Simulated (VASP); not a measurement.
# Cu (Fm-3m) in VASP: single point with PBE

Aim: the single point of Cu with PBE.

Everything below comes from runs of VASP 6.6.1. Logs are shortened: lines on timing, memory, paths and dates and some standing lists are left out, and cuts for length are marked.

## Step 1: The cell of the first run

It takes space group Fm-3m (No. 225, cubic). The conventional cell has a = 3.630 Å, b = 3.630 Å, c = 3.630 Å, α = 90.00°, β = 90.00°, γ = 90.00°. Within 3.4 Å of Cu (site symmetry m-3m) lie 12 Cu at 2.57 Å.

## Step 2: Single point, PBE

INCAR

```
SYSTEM = Cu
  ALGO = Normal
  EDIFF = 1E-6
  ENCUT = 600
  GGA = PE
  GGA_COMPAT = .False.
  ISIF = 2
  ISMEAR = 0
  LASPH = .True.
  LCHARG = .True.
  LELF = .True.
  LREAL = .False.
  LVHAR = .True.
  LWAVE = .False.
  NBANDS = 12
  NELM = 120
  PREC = Accurate
  SIGMA = 0.1
```

KPOINTS

```
k-points
0
Gamma
  20 20 20
  0 0 0
```

POSCAR

```
Cu
1.0
    0.0000000000      1.8149014057      1.8149014057
    1.8149014057      0.0000000000      1.8149014057
    1.8149014057      1.8149014057      0.0000000000
Cu
1
Direct
    0.0000000000      0.0000000000      0.0000000000
```

Potentials or basis: VASP PAW PBE potentials, release 64 (Cu).

Run with:

```sh
cat potpaw_PBE.64/Cu/POTCAR > POTCAR
mpirun -np 1 vasp_std > vasp.out
```

OUTCAR:

```text
SYSTEM = Cu
   EDIFF = 1E-6
   ENCUT = 600
   GGA = PE
   ISIF = 2
   ISMEAR = 0
   LASPH = .True.
   LREAL = .False.
   NELM = 120
   PREC = Accurate

 ion  position               nearest neighbor table
   1  0.000  0.000  0.000-

  LATTYP: Found a face centered cubic cell.
 ALAT       =     3.6298028114

  Lattice vectors:

 A1 = (   0.0000000000,   1.8149014057,   1.8149014057)
 A2 = (   1.8149014057,   0.0000000000,   1.8149014057)
 A3 = (   1.8149014057,   1.8149014057,   0.0000000000)

Analysis of symmetry for initial positions (statically):
=====================================================================
 Subroutine PRICEL returns:
 Original cell was already a primitive cell.

 Routine SETGRP: Setting up the symmetry group for a
 face centered cubic supercell.

 Subroutine GETGRP returns: Found 48 space group operations
 (whereof 48 operations were pure point group operations)
 out of a pool of 48 trial point group operations.

The static configuration has the point symmetry O_h .

Analysis of symmetry for dynamics (positions and initial velocities):
=====================================================================
 Subroutine PRICEL returns:
 Original cell was already a primitive cell.

 Routine SETGRP: Setting up the symmetry group for a
 face centered cubic supercell.

 Subroutine GETGRP returns: Found 48 space group operations
 (whereof 48 operations were pure point group operations)
 out of a pool of 48 trial point group operations.

The dynamic configuration has the point symmetry O_h .

 Subroutine INISYM returns: Found 48 space group operations
 (whereof 48 operations are pure point group operations),
 and found     1 'primitive' translations

----------------------------------------------------------------------------------------

                                     Primitive cell

  volume of cell :      11.9561

  direct lattice vectors                    reciprocal lattice vectors
     0.000000000  1.814901406  1.814901406    -0.275497059  0.275497059  0.275497059
     1.814901406  0.000000000  1.814901406     0.275497059 -0.275497059  0.275497059
     1.814901406  1.814901406  0.000000000     0.275497059  0.275497059 -0.275497059

  length of vectors
     2.566658182  2.566658182  2.566658182     0.477174904  0.477174904  0.477174904

  position of ions in fractional coordinates (direct lattice)
     0.000000000  0.000000000  0.000000000

  ion indices of the primitive-cell ions
   primitive index   ion index
                 1           1

----------------------------------------------------------------------------------------

 KPOINTS: k-points

Automatic generation of k-mesh.
 Grid dimensions read from file:
 generate k-points for:   20   20   20

 Generating k-lattice:

  Cartesian coordinates                     Fractional coordinates (reciprocal lattice)
    -0.013774853  0.013774853  0.013774853     0.050000000  0.000000000  0.000000000
     0.013774853 -0.013774853  0.013774853     0.000000000  0.050000000  0.000000000
     0.013774853  0.013774853 -0.013774853     0.000000000  0.000000000  0.050000000

  Length of vectors
     0.023858745  0.023858745  0.023858745

  Shift w.r.t. Gamma in fractional coordinates (k-lattice)
     0.000000000  0.000000000  0.000000000

 Subroutine IBZKPT returns following result:
 ===========================================

 Found    256 irreducible k-points:

 Following reciprocal coordinates:
            Coordinates               Weight
  0.000000  0.000000  0.000000      1.000000
  0.050000  0.000000  0.000000      8.000000
  0.100000  0.000000  0.000000      8.000000
  0.150000  0.000000  0.000000      8.000000
  0.200000  0.000000  0.000000      8.000000
  0.250000  0.000000  0.000000      8.000000
[... 16 lines left out ...]
 -0.400000  0.050000  0.000000     24.000000
 -0.350000  0.050000  0.000000     24.000000
 [... further k-points ...]
   k-points           NKPTS =    256   k-points in BZ     NKDIM =    256   number of bands    NBANDS=     12
   number of dos      NEDOS =    301   number of ions     NIONS =      1
   total plane-waves  NPLWV =  13824
   dimension x,y,z NGX =    24 NGY =   24 NGZ =   24
   dimension x,y,z NGXF=    48 NGYF=   48 NGZF=   48
   ions per type =               1
   NGX,Y,Z   is equivalent  to a cutoff of  15.55, 15.55, 15.55 a.u.
   NGXF,Y,Z  is equivalent  to a cutoff of  31.09, 31.09, 31.09 a.u.
 SYSTEM =  Cu
   PREC   = accura    normal or accurate (medium, high low for compatibility)
   ISTART =      0    job   : 0-new  1-cont  2-samecut
   ICHARG =      2    charge: 1-file 2-atom 10-const
   ISPIN  =      1    spin polarized calculation?
   LNONCOLLINEAR =      F non collinear calculations
   LSORBIT =      F    spin-orbit coupling
   LASPH  =      T    aspherical Exc in radial PAW
   ENCUT  =  600.0 eV  44.10 Ry    6.64 a.u.   5.13  5.13  5.13*2*pi/ulx,y,z
   NELM   =    120;   NELMIN=  2; NELMDL= -5     # of ELM steps
   EDIFF  = 0.1E-05   stopping-criterion for ELM
   LREAL  =      F    real-space projection
   EDIFFG = 0.1E-04   stopping-criterion for IOM
   NSW    =      0    number of steps for IOM
   IBRION =     -1    ionic relax: 0-MD 1-quasi-New 2-CG
   NFREE  =      0    steps in history (QN), initial steepest desc. (CG)
   ISIF   =      2    stress and relaxation
   ISYM   =      2    0-nonsym 1-usesym 2-fastsym
   POTIM  = 0.5000    time-step for ionic-motion
   TEBEG  =    0.0;   TEEND  =   0.0 temperature during run
   PSTRESS=    0.0 pullay stress
   NELECT =      11.0000    total number of electrons
   NUPDOWN=      -1.0000    fix difference up-down
   EMIN   =  10.00;   EMAX   =-10.00  energy-range for DOS
   EFERMI =   0.00;   METHOD = LEGACY
   ISMEAR =     0;   SIGMA  =   0.10  broadening in eV -4-tet -1-fermi 0-gaus
   EFERMI_NEDOS =   21; number of points for ismear=-14 and -15
   IALGO  =     38    algorithm
   IMIX   =      4    mixing-type and parameters
     AMIX     =   0.40;   BMIX     =  1.00
     AMIX_MAG =   1.60;   BMIX_MAG =  1.00
  volume/ion in A,a.u.               =      11.96        80.68
  Fermi-wavevector in a.u.,A,eV,Ry     =   1.592243  3.008903 34.494005  2.535238
  Thomas-Fermi vector in A             =   2.690658
   LORBIT       =      0    0 simple, 1 ext, 2 COOP (PROOUT), +10 PAW based schemes
   GGA     = PE    functional components
   LHFCALC =     F    Hartree Fock is set to
   AEXX    =    0.0000 exact exchange contribution
   IVDW    =     0    specifies the selected vdW correction
   LEPSILON=     F    determine dielectric tensor
   LRPA    =     F    only Hartree local field effects (RPA)
 non-spin polarized calculation
 Gauss-broadening in eV      SIGMA  =   0.10
  energy-cutoff  :      600.00
  volume of cell :       11.96
 maximum number of plane-waves:       415
 NGX is ok and might be reduce to    24

 number of electron      10.9999998 magnetization

 Free energy of the ion-electron system (eV)
  ---------------------------------------------------
  ext. energy  EPLUGINS =         0.00000000
  ---------------------------------------------------
  free energy    TOTEN  =        -3.72943798 eV

  energy without entropy =       -3.72810444  energy(sigma->0) =       -3.72877121

 E-fermi :   7.4080     XC(G=0): -12.6547

 val. band max:        7.3891670515   @ k =   0.5000   0.2500   0.1000
 cond. band min:       7.4549099376   @ k =   0.5000   0.3500   0.1500
 fundamental gap:      0.0657428861
 Fermi energy:         7.4080037003

 k-point     1 :       0.0000    0.0000    0.0000
  band No.  band energies     occupation
      1      -1.8237      2.00000
      2       4.4463      2.00000
      3       4.4463      2.00000
      4       4.4463      2.00000
      5       5.2528      2.00000
      6       5.2528      2.00000
      7      29.9301      0.00000
      8      32.4797      0.00000
      9      32.4797      0.00000
     10      32.4797      0.00000
     11      34.9625      0.00000
     12      34.9625      0.00000

 k-point     2 :       0.0500    0.0000    0.0000
  band No.  band energies     occupation
      1      -1.7333      2.00000
      2       4.4272      2.00000
      3       4.4635      2.00000
      4       4.4635      2.00000
      5       5.2460      2.00000
      6       5.2460      2.00000
      7      29.4227      0.00000
      8      31.2687      0.00000
      9      32.1745      0.00000
     10      32.1745      0.00000
     11      35.3977      0.00000
     12      35.3977      0.00000

 k-point     3 :       0.1000    0.0000    0.0000
  band No.  band energies     occupation
      1      -1.4645      2.00000
      2       4.3744      2.00000
      3       4.5093      2.00000
      4       4.5093      2.00000
      5       5.2307      2.00000
      6       5.2307      2.00000
      7      27.3769      0.00000
      8      30.6462      0.00000
      9      31.5835      0.00000
     10      31.5835      0.00000
     11      36.3486      0.00000
     12      36.3486      0.00000

 k-point     4 :       0.1500    0.0000    0.0000
  band No.  band energies     occupation
      1      -1.0252      2.00000
      2       4.3008      2.00000
      3       4.5659      2.00000
      4       4.5659      2.00000
      5       5.2236      2.00000
      6       5.2236      2.00000
      7      24.8156      0.00000
      8      30.4186      0.00000
      9      30.9925      0.00000
     10      30.9925      0.00000
     11      36.8313      0.00000
     12      37.2770      0.00000

 k-point     5 :       0.2000    0.0000    0.0000
  band No.  band energies     occupation
      1      -0.4320      2.00000
      2       4.2298      2.00000
      3       4.6035      2.00000
      4       4.6035      2.00000
      5       5.2522      2.00000
      6       5.2522      2.00000
      7      22.2515      0.00000
      8      30.1502      0.00000
      9      30.4809      0.00000
     10      30.4809      0.00000
     11      36.7959      0.00000
     12      36.8959      0.00000
[... 228 lines left out ...]
      1       2.4711      2.00000
      2       4.3835      2.00000
      3       4.4441      2.00000
      4       5.4779      2.00000
      5       5.8125      2.00000
      6       6.8157      2.00000
      7      11.2342      0.00000
      8      27.6553      0.00000
      9      28.5712      0.00000
     10      28.7925      0.00000
     11      33.1768      0.00000
     12      33.4031      0.00000

 k-point    22 :      -0.4500    0.0500    0.0000
  band No.  band energies     occupation
      1       2.4544      2.00000
      2       4.3913      2.00000
      3       4.4445      2.00000
      4       5.4612      2.00000
      5       5.7764      2.00000
      6       6.6889      2.00000
      7      11.4697      0.00000
      8      27.3553      0.00000
      9      28.8311      0.00000
     10      29.0561      0.00000
     11      32.8075      0.00000
     12      33.6448      0.00000

 k-point    23 :      -0.4000    0.0500    0.0000
  band No.  band energies     occupation
      1       2.3144      2.00000
      2       4.4228      2.00000
      3       4.4681      2.00000
      4       5.1662      2.00000
      5       5.6892      2.00000
      6       6.1562      2.00000
      7      12.8025      0.00000
      8      27.1537      0.00000
      9      29.0791      0.00000
     10      29.6859      0.00000
     11      32.6382      0.00000
     12      34.0077      0.00000

 k-point    24 :      -0.3500    0.0500    0.0000
  band No.  band energies     occupation
      1       1.9652      2.00000
      2       4.4723      2.00000
      3       4.5114      2.00000
      4       4.6474      2.00000
      5       5.5628      2.00000
      6       5.8414      2.00000
      7      14.6437      0.00000
      8      27.0871      0.00000
      9      29.4840      0.00000
     10      30.3937      0.00000
     11      32.7250      0.00000
     12      34.4460      0.00000

 [... further k-points ...]
[... 5 lines left out ...]
  --------------------------------------------------------------------------------------
  -------------------------------------------------------------------------------------
  Total        0.0473246      0.0473246      0.0473246      0.0000000      0.0000000      0.0000000
  in kB        6.3417430      6.3417430      6.3417430      0.0000000      0.0000000      0.0000000
  external PRESSURE =       6.3417430 kB  Pullay stress =       0.0000000 kB

 VOLUME and BASIS-vectors are now :
 -----------------------------------------------------------------------------
  energy-cutoff  :      600.00
  volume of cell :       11.96
      direct lattice vectors                 reciprocal lattice vectors
     0.000000000  1.814901406  1.814901406    -0.275497059  0.275497059  0.275497059
     1.814901406  0.000000000  1.814901406     0.275497059 -0.275497059  0.275497059
     1.814901406  1.814901406  0.000000000     0.275497059  0.275497059 -0.275497059

 POSITION                                       TOTAL-FORCE (eV/Angst)
 -----------------------------------------------------------------------------------
      0.00000      0.00000      0.00000        -0.000000     -0.000000     -0.000000
 -----------------------------------------------------------------------------------
    total drift:                                0.000000      0.000000     -0.000000

  FREE ENERGIE OF THE ION-ELECTRON SYSTEM (eV)
  ---------------------------------------------------
  free  energy   TOTEN  =        -3.7294379754 eV

  energy  without entropy=       -3.7281044434  energy(sigma->0) =       -3.72877121
```

Wall time 48 s (1 thread of Intel Xeon 8481C, shared host); peak memory 0.17 GiB.

What came out:

| Property | Result |
| --- | --- |
| Free energy | -3.7294 eV |
| Pressure | 0.6 GPa |
| Band gap on the k mesh | zero (an odd number of electrons rules out a gap without spin polarisation) |

The gap in the log of VASP goes by the Fermi energy; the results here count the filled bands.